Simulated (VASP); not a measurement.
# MgSe (sol2) (I-4m2) in VASP: notebook

MgSe (sol2) is run at these levels: PBEsol; tasks: single point.

Everything below comes from runs of VASP 6.6.1. Logs are shortened: lines on timing, memory, paths and dates and some standing lists are left out, and cuts for length are marked.

### 1 The cell of the first run

It takes space group I-4m2 (No. 119, tetragonal). Conventional cell: a = 4.156 Å, b = 4.156 Å, c = 5.973 Å, α = 90.00°, β = 90.00°, γ = 90.00°. Within 3.4 Å of Mg (site symmetry -4m2) lie 4 Se at 2.56 Å. Se (site symmetry -4m2) has 4 Mg at 2.56 Å within 3.4 Å.

### 2 Single point, PBEsol (strained cell)

The input, INCAR:

```
PREC = Accurate
ENCUT = 600
EDIFF = 1E-6
ISMEAR = 0
SIGMA = 0.02
LREAL = False
LASPH = True
NELM = 120
ALGO = Normal
ISIF = 2
LWAVE = False
LCHARG = True
GGA = PS
LELF = True
LVHAR = True
NBANDS = 11
GGA_COMPAT = False
```

The input, KPOINTS:

```
regular mesh
0
Gamma
  6 6 6
```

The input, POSCAR:

```
MgSe
1.0
    0.0000000000      2.9388459875      2.9863424883
    2.9388459875      0.0000000000      2.9863424883
    2.9388459875      2.9388459875      0.0000000000
Mg Se
1 1
Direct
    0.0000000000      0.0000000000      0.0000000000
    0.2500000000      0.2500000000      0.2500000000
```

Potentials or basis: VASP PAW PBE potentials, release 64 (Mg, Se).

Launch:

```console
> cat potpaw_PBE.64/Mg/POTCAR potpaw_PBE.64/Se/POTCAR > POTCAR
> mpirun -np 1 vasp_std > vasp.out
```

OUTCAR:

```text
PREC = Accurate
   ENCUT = 600
   EDIFF = 1E-6
   ISMEAR = 0
   LREAL = False
   LASPH = True
   NELM = 120
   ISIF = 2
   GGA = PS

 ion  position               nearest neighbor table
   1  0.000  0.000  0.000-   2 2.56   2 2.56   2 2.56   2 2.56
   2  0.250  0.250  0.250-   1 2.56   1 2.56   1 2.56   1 2.56

  LATTYP: Found a body centered tetragonal cell.
 ALAT       =     4.1561558532
 C/A-ratio  =     1.4370695391

  Lattice vectors:

 A1 = (  -2.9388459875,   0.0000000000,   2.9863424883)
 A2 = (   2.9388459875,   0.0000000000,   2.9863424883)
 A3 = (   0.0000000000,   2.9388459875,  -2.9863424883)

Analysis of symmetry for initial positions (statically):
=====================================================================
 Subroutine PRICEL returns:
 Original cell was already a primitive cell.

 Routine SETGRP: Setting up the symmetry group for a
 body centered tetragonal supercell.

 Subroutine GETGRP returns: Found  8 space group operations
 (whereof  8 operations were pure point group operations)
 out of a pool of 16 trial point group operations.

The static configuration has the point symmetry D_2d.

Analysis of symmetry for dynamics (positions and initial velocities):
=====================================================================
 Subroutine PRICEL returns:
 Original cell was already a primitive cell.

 Routine SETGRP: Setting up the symmetry group for a
 body centered tetragonal supercell.

 Subroutine GETGRP returns: Found  8 space group operations
 (whereof  8 operations were pure point group operations)
 out of a pool of 16 trial point group operations.

The dynamic configuration has the point symmetry D_2d.

 Subroutine INISYM returns: Found  8 space group operations
 (whereof  8 operations are pure point group operations),
 and found     1 'primitive' translations

----------------------------------------------------------------------------------------

                                     Primitive cell

  volume of cell :      51.5850

  direct lattice vectors                    reciprocal lattice vectors
     0.000000000  2.938845988  2.986342488    -0.170134809  0.170134809  0.167428887
     2.938845988  0.000000000  2.986342488     0.170134809 -0.170134809  0.167428887
     2.938845988  2.938845988  0.000000000     0.170134809  0.170134809 -0.167428887

  length of vectors
     4.189875558  4.189875558  4.156155853     0.293128195  0.293128195  0.293128195

  position of ions in fractional coordinates (direct lattice)
     0.000000000  0.000000000  0.000000000
     0.250000000  0.250000000  0.250000000

  ion indices of the primitive-cell ions
   primitive index   ion index
                 1           1
                 2           2

----------------------------------------------------------------------------------------

 KPOINTS: regular mesh

Automatic generation of k-mesh.
 Grid dimensions read from file:
 generate k-points for:    6    6    6

 Generating k-lattice:

  Cartesian coordinates                     Fractional coordinates (reciprocal lattice)
    -0.028355801  0.028355801  0.027904815     0.166666667  0.000000000  0.000000000
     0.028355801 -0.028355801  0.027904815     0.000000000  0.166666667  0.000000000
     0.028355801  0.028355801 -0.027904815     0.000000000  0.000000000  0.166666667

  Length of vectors
     0.048854699  0.048854699  0.048854699

  Shift w.r.t. Gamma in fractional coordinates (k-lattice)
     0.000000000  0.000000000  0.000000000

 Subroutine IBZKPT returns following result:
 ===========================================

 Found     30 irreducible k-points:

 Following reciprocal coordinates:
            Coordinates               Weight
  0.000000  0.000000  0.000000      1.000000
  0.166667 -0.000000  0.000000      8.000000
  0.333333  0.000000  0.000000      8.000000
  0.500000 -0.000000  0.000000      4.000000
  0.166667  0.166667  0.000000      2.000000
  0.333333  0.166667  0.000000      8.000000
[... 16 lines left out ...]
  0.333333  0.000000  0.333333      4.000000
  0.500000 -0.000000  0.333333     16.000000
 [... further k-points ...]
   k-points           NKPTS =     30   k-points in BZ     NKDIM =     30   number of bands    NBANDS=     11
   number of dos      NEDOS =    301   number of ions     NIONS =      2
   total plane-waves  NPLWV =  46656
   dimension x,y,z NGX =    36 NGY =   36 NGZ =   36
   dimension x,y,z NGXF=    72 NGYF=   72 NGZF=   72
   ions per type =               1   1
   NGX,Y,Z   is equivalent  to a cutoff of  14.28, 14.28, 14.40 a.u.
   NGXF,Y,Z  is equivalent  to a cutoff of  28.57, 28.57, 28.80 a.u.
 SYSTEM =  unknown system
   PREC   = accura    normal or accurate (medium, high low for compatibility)
   ISTART =      0    job   : 0-new  1-cont  2-samecut
   ICHARG =      2    charge: 1-file 2-atom 10-const
   ISPIN  =      1    spin polarized calculation?
   LNONCOLLINEAR =      F non collinear calculations
   LSORBIT =      F    spin-orbit coupling
   LASPH  =      T    aspherical Exc in radial PAW
   ENCUT  =  600.0 eV  44.10 Ry    6.64 a.u.   8.37  8.37  8.30*2*pi/ulx,y,z
   NELM   =    120;   NELMIN=  2; NELMDL= -5     # of ELM steps
   EDIFF  = 0.1E-05   stopping-criterion for ELM
   LREAL  =      F    real-space projection
   EDIFFG = 0.1E-04   stopping-criterion for IOM
   NSW    =      0    number of steps for IOM
   IBRION =     -1    ionic relax: 0-MD 1-quasi-New 2-CG
   NFREE  =      0    steps in history (QN), initial steepest desc. (CG)
   ISIF   =      2    stress and relaxation
   ISYM   =      2    0-nonsym 1-usesym 2-fastsym
   POTIM  = 0.5000    time-step for ionic-motion
   TEBEG  =    0.0;   TEEND  =   0.0 temperature during run
   PSTRESS=    0.0 pullay stress
   NELECT =       8.0000    total number of electrons
   NUPDOWN=      -1.0000    fix difference up-down
   EMIN   =  10.00;   EMAX   =-10.00  energy-range for DOS
   EFERMI =   0.00;   METHOD = LEGACY
   ISMEAR =     0;   SIGMA  =   0.02  broadening in eV -4-tet -1-fermi 0-gaus
   EFERMI_NEDOS =   21; number of points for ismear=-14 and -15
   IALGO  =     38    algorithm
   IMIX   =      4    mixing-type and parameters
     AMIX     =   0.40;   BMIX     =  1.00
     AMIX_MAG =   1.60;   BMIX_MAG =  1.00
  volume/ion in A,a.u.               =      25.79       174.06
  Fermi-wavevector in a.u.,A,eV,Ry     =   0.879556  1.662121 10.525734  0.773620
  Thomas-Fermi vector in A             =   1.999796
   LORBIT       =      0    0 simple, 1 ext, 2 COOP (PROOUT), +10 PAW based schemes
   GGA     = PS    functional components
   LHFCALC =     F    Hartree Fock is set to
   AEXX    =    0.0000 exact exchange contribution
   IVDW    =     0    specifies the selected vdW correction
   LEPSILON=     F    determine dielectric tensor
   LRPA    =     F    only Hartree local field effects (RPA)
 non-spin polarized calculation
 Gauss-broadening in eV      SIGMA  =   0.02
  energy-cutoff  :      600.00
  volume of cell :       51.58
 maximum number of plane-waves:      1743
 NGX is ok and might be reduce to    36
   NGX = 17   NGY = 17   NGZ = 17

 number of electron       8.0000000 magnetization

 Free energy of the ion-electron system (eV)
  ---------------------------------------------------
  ext. energy  EPLUGINS =         0.00000000
  ---------------------------------------------------
  free energy    TOTEN  =        -8.00287574 eV

  energy without entropy =       -8.00287574  energy(sigma->0) =       -8.00287574

 E-fermi :   0.8240     XC(G=0):  -8.4263

 val. band max:        0.7097229900   @ k =   0.0000   0.0000   0.0000
 cond. band min:       3.2747659938   @ k =   0.0000   0.0000   0.0000
 fundamental gap:      2.5650430038
 Fermi energy:         0.8240277750

 k-point     1 :       0.0000    0.0000    0.0000
  band No.  band energies     occupation
      1     -10.9911      2.00000
      2       0.6641      2.00000
      3       0.7097      2.00000
      4       0.7097      2.00000
      5       3.2748      0.00000
      6       7.7924      0.00000
      7       7.8023      0.00000
      8       7.8023      0.00000
      9      10.8453      0.00000
     10      11.1253      0.00000
     11      12.3590      0.00000

 k-point     2 :       0.1667   -0.0000    0.0000
  band No.  band energies     occupation
      1     -10.8591      2.00000
      2      -0.5312      2.00000
      3       0.5672      2.00000
      4       0.6130      2.00000
      5       4.3839      0.00000
      6       7.6041      0.00000
      7       8.0400      0.00000
      8       8.0760      0.00000
      9      10.1764      0.00000
     10      10.3431      0.00000
     11      11.9844      0.00000

 k-point     3 :       0.3333    0.0000    0.0000
  band No.  band energies     occupation
      1     -10.5673      2.00000
      2      -2.0197      2.00000
      3       0.3664      2.00000
      4       0.4395      2.00000
      5       4.9424      0.00000
      6       7.7705      0.00000
      7       7.9097      0.00000
      8       8.3563      0.00000
      9      11.1318      0.00000
     10      11.1411      0.00000
     11      11.3925      0.00000

 k-point     4 :       0.5000   -0.0000    0.0000
  band No.  band energies     occupation
      1     -10.4038      2.00000
      2      -2.6187      2.00000
      3       0.2758      2.00000
      4       0.3610      2.00000
      5       4.8800      0.00000
      6       7.5073      0.00000
      7       7.6492      0.00000
      8       8.7776      0.00000
      9      12.2524      0.00000
     10      13.4578      0.00000
     11      13.6061      0.00000

 k-point     5 :       0.1667    0.1667    0.0000
  band No.  band energies     occupation
      1     -10.8191      2.00000
      2      -0.5404      2.00000
      3       0.3784      2.00000
      4       0.3784      2.00000
      5       4.7806      0.00000
      6       6.9032      0.00000
      7       8.5879      0.00000
      8       8.5879      0.00000
      9       8.6472      0.00000
     10      11.5685      0.00000
     11      13.9190      0.00000
[... 211 lines left out ...]
 k-point    21 :      -0.1667    0.3333    0.1667
  band No.  band energies     occupation
      1     -10.3656      2.00000
      2      -1.9535      2.00000
      3      -0.7833      2.00000
      4      -0.0707      2.00000
      5       5.8033      0.00000
      6       6.9548      0.00000
      7       7.4996      0.00000
      8       9.8785      0.00000
      9      10.5903      0.00000
     10      13.0899      0.00000
     11      14.5434      0.00000

 k-point    22 :      -0.3333    0.5000    0.1667
  band No.  band energies     occupation
      1     -10.2168      2.00000
      2      -2.0694      2.00000
      3      -0.9628      2.00000
      4      -0.6742      2.00000
      5       5.1878      0.00000
      6       6.9005      0.00000
      7       9.1661      0.00000
      8       9.5146      0.00000
      9      12.1901      0.00000
     10      13.6181      0.00000
     11      14.2546      0.00000

 k-point    23 :       0.3333    0.0000    0.3333
  band No.  band energies     occupation
      1     -10.4224      2.00000
      2      -1.8100      2.00000
      3      -0.2374      2.00000
      4      -0.2305      2.00000
      5       4.6962      0.00000
      6       5.8959      0.00000
      7       9.4113      0.00000
      8      10.2585      0.00000
      9      10.4984      0.00000
     10      12.7314      0.00000
     11      15.6055      0.00000

 k-point    24 :       0.5000   -0.0000    0.3333
  band No.  band energies     occupation
      1     -10.2581      2.00000
      2      -2.1086      2.00000
      3      -0.8257      2.00000
      4      -0.3110      2.00000
      5       4.6400      0.00000
      6       6.3160      0.00000
      7       9.4960      0.00000
      8      10.3440      0.00000
      9      11.6271      0.00000
     10      13.6511      0.00000
     11      14.5651      0.00000

 [... further k-points ...]

------------------------ aborting loop because EDIFF is reached ----------------------------------------

  FORCE on cell =-STRESS in cart. coord.  units (eV):
  Direction    XX          YY          ZZ          XY          YZ          ZX
  --------------------------------------------------------------------------------------
  -------------------------------------------------------------------------------------
  Total        0.2531289      0.2531289      0.1655318      0.0000000      0.0000000     -0.0000000
  in kB        7.8619285      7.8619285      5.1412518      0.0000000      0.0000000     -0.0000000
  external PRESSURE =       6.9550362 kB  Pullay stress =       0.0000000 kB

 VOLUME and BASIS-vectors are now :
 -----------------------------------------------------------------------------
  energy-cutoff  :      600.00
  volume of cell :       51.58
      direct lattice vectors                 reciprocal lattice vectors
     0.000000000  2.938845988  2.986342488    -0.170134809  0.170134809  0.167428887
     2.938845988  0.000000000  2.986342488     0.170134809 -0.170134809  0.167428887
     2.938845988  2.938845988  0.000000000     0.170134809  0.170134809 -0.167428887

 POSITION                                       TOTAL-FORCE (eV/Angst)
 -----------------------------------------------------------------------------------
      0.00000      0.00000      0.00000        -0.000000      0.000000      0.000000
      1.46942      1.46942      1.49317         0.000000     -0.000000     -0.000000
 -----------------------------------------------------------------------------------
    total drift:                                0.000000      0.000000      0.000000

  FREE ENERGIE OF THE ION-ELECTRON SYSTEM (eV)
  ---------------------------------------------------
  free  energy   TOTEN  =        -8.0028757425 eV

  energy  without entropy=       -8.0028757425  energy(sigma->0) =       -8.00287574
```

Run time: 34 s. Hardware: 1 thread of Intel Xeon 8259CL, shared host; peak memory 0.21 GiB.

What came out:

- Free energy: -8.0029 eV
- Pressure: 0.7 GPa
- Band gap on the k mesh: 2.57 eV, direct

Levels at points of the mesh, in eV from the valence-band top:
| k point | band 2 | band 3 | band 4 | band 5 | band 6 | band 7 |
| --- | --- | --- | --- | --- | --- | --- |
| (0.00, 0.00, 0.00) | -0.05 | 0.00 | 0.00 | 2.57 | 7.08 | 7.09 |
| (0.50, 0.00, 0.00) | -3.33 | -0.43 | -0.35 | 4.17 | 6.80 | 6.94 |
| (0.50, 0.50, 0.00) | -3.08 | -1.11 | -1.11 | 3.28 | 4.90 | 10.64 |
| (0.50, 0.00, 0.50) | -3.01 | -1.19 | -1.18 | 3.24 | 4.78 | 10.80 |

Caveat: the cell differs from its parent crystal (strained cell); the PAW data sets were made with another functional, which shifts forces and pressure a little.

### 3 Single point, PBEsol (strained cell)

INCAR is that of step 2.

The input, KPOINTS:

```
Automatic mesh
0
Gamma
  6 6 6
```

The input, POSCAR:

```
MgSe
1.0
    0.0000000000      2.9388459875      2.9963342283
    2.9388459875      0.0000000000      2.9963342283
    2.9388459875      2.9388459875      0.0000000000
Mg Se
1 1
Direct
    0.0000000000      0.0000000000      0.0000000000
    0.2500000000      0.2500000000      0.2500000000
```

Potentials or basis: VASP PAW PBE potentials, release 64 (Mg, Se).

Launch:

```console
> cat potpaw_PBE.64/Mg/POTCAR potpaw_PBE.64/Se/POTCAR > POTCAR
> mpirun -np 1 vasp_std > vasp.out
```

OUTCAR:

```text
PREC = Accurate
   ENCUT = 600
   EDIFF = 1E-6
   ISMEAR = 0
   LREAL = False
   LASPH = True
   NELM = 120
   ISIF = 2
   GGA = PS

 ion  position               nearest neighbor table
   1  0.000  0.000  0.000-   2 2.56   2 2.56   2 2.56   2 2.56
   2  0.250  0.250  0.250-   1 2.56   1 2.56   1 2.56   1 2.56

  LATTYP: Found a body centered tetragonal cell.
 ALAT       =     4.1561558532
 C/A-ratio  =     1.4418777034

  Lattice vectors:

 A1 = (  -2.9388459875,   0.0000000000,   2.9963342283)
 A2 = (   2.9388459875,   0.0000000000,   2.9963342283)
 A3 = (   0.0000000000,   2.9388459875,  -2.9963342283)

Analysis of symmetry for initial positions (statically):
=====================================================================
 Subroutine PRICEL returns:
 Original cell was already a primitive cell.

 Routine SETGRP: Setting up the symmetry group for a
 body centered tetragonal supercell.

 Subroutine GETGRP returns: Found  8 space group operations
 (whereof  8 operations were pure point group operations)
 out of a pool of 16 trial point group operations.

The static configuration has the point symmetry D_2d.

[... 171 lines left out ...]
      2       0.6379      2.00000
      3       0.6934      2.00000
      4       0.6934      2.00000
      5       3.2403      0.00000
      6       7.7635      0.00000
      7       7.7752      0.00000
      8       7.7752      0.00000
      9      10.7868      0.00000
     10      11.1258      0.00000
     11      12.3168      0.00000
[... 309 lines left out ...]
 k-point    24 :       0.5000   -0.0000    0.3333
  band No.  band energies     occupation
      1     -10.2714      2.00000
      2      -2.1154      2.00000
      3      -0.8408      2.00000
      4      -0.3317      2.00000
      5       4.6184      0.00000
      6       6.2804      0.00000
      7       9.4545      0.00000
      8      10.3082      0.00000
      9      11.5855      0.00000
     10      13.6093      0.00000
     11      14.5061      0.00000

 [... further k-points ...]

------------------------ aborting loop because EDIFF is reached ----------------------------------------

  FORCE on cell =-STRESS in cart. coord.  units (eV):
  Direction    XX          YY          ZZ          XY          YZ          ZX
  --------------------------------------------------------------------------------------
  -------------------------------------------------------------------------------------
  Total        0.2054718      0.2054718      0.0967548      0.0000000      0.0000000     -0.0000000
  in kB        6.3604656      6.3604656      2.9950861      0.0000000      0.0000000     -0.0000000
  external PRESSURE =       5.2386724 kB  Pullay stress =       0.0000000 kB

 VOLUME and BASIS-vectors are now :
 -----------------------------------------------------------------------------
  energy-cutoff  :      600.00
  volume of cell :       51.76
      direct lattice vectors                 reciprocal lattice vectors
     0.000000000  2.938845988  2.996334228    -0.170134809  0.170134809  0.166870570
     2.938845988  0.000000000  2.996334228     0.170134809 -0.170134809  0.166870570
     2.938845988  2.938845988  0.000000000     0.170134809  0.170134809 -0.166870570

 POSITION                                       TOTAL-FORCE (eV/Angst)
 -----------------------------------------------------------------------------------
      0.00000      0.00000      0.00000         0.000000      0.000000      0.000000
      1.46942      1.46942      1.49817        -0.000000     -0.000000     -0.000000
 -----------------------------------------------------------------------------------
    total drift:                                0.000000      0.000000      0.000000

  FREE ENERGIE OF THE ION-ELECTRON SYSTEM (eV)
  ---------------------------------------------------
  free  energy   TOTEN  =        -8.0033173896 eV

  energy  without entropy=       -8.0033173896  energy(sigma->0) =       -8.00331739
```

stdout:

```text
POSCAR found type information on POSCAR MgSe
 POSCAR found :  2 types and       2 ions
 scaLAPACK will be used
 -----------------------------------------------------------------------------
|                                                                             |
|                                                                             |
|     You enforced a specific xc type in the INCAR file but a different       |
|     I HOPE YOU KNOW WHAT YOU ARE DOING!                                     |
|                                                                             |
 -----------------------------------------------------------------------------

 LDA part: xc-table for (Slater+PW92), standard interpolation
 POSCAR, INCAR and KPOINTS ok, starting setup
 FFT: planning ... GRIDC
 FFT: planning ... GRID_SOFT
 FFT: planning ... GRID
 WAVECAR not read
 entering main loop
```

It took 34 s on 1 thread of Intel Xeon 8259CL, shared host; peak memory 0.21 GiB.

What came out:

```yaml
Free_energy: -8.0033 eV
Pressure: 0.5 GPa
Band_gap_on_the_k_mesh: 2.55 eV, direct
```

Caveat: the cell differs from its parent crystal (strained cell); the PAW data sets were made with another functional, which shifts forces and pressure a little.

(Continued in part 2 of 2.)
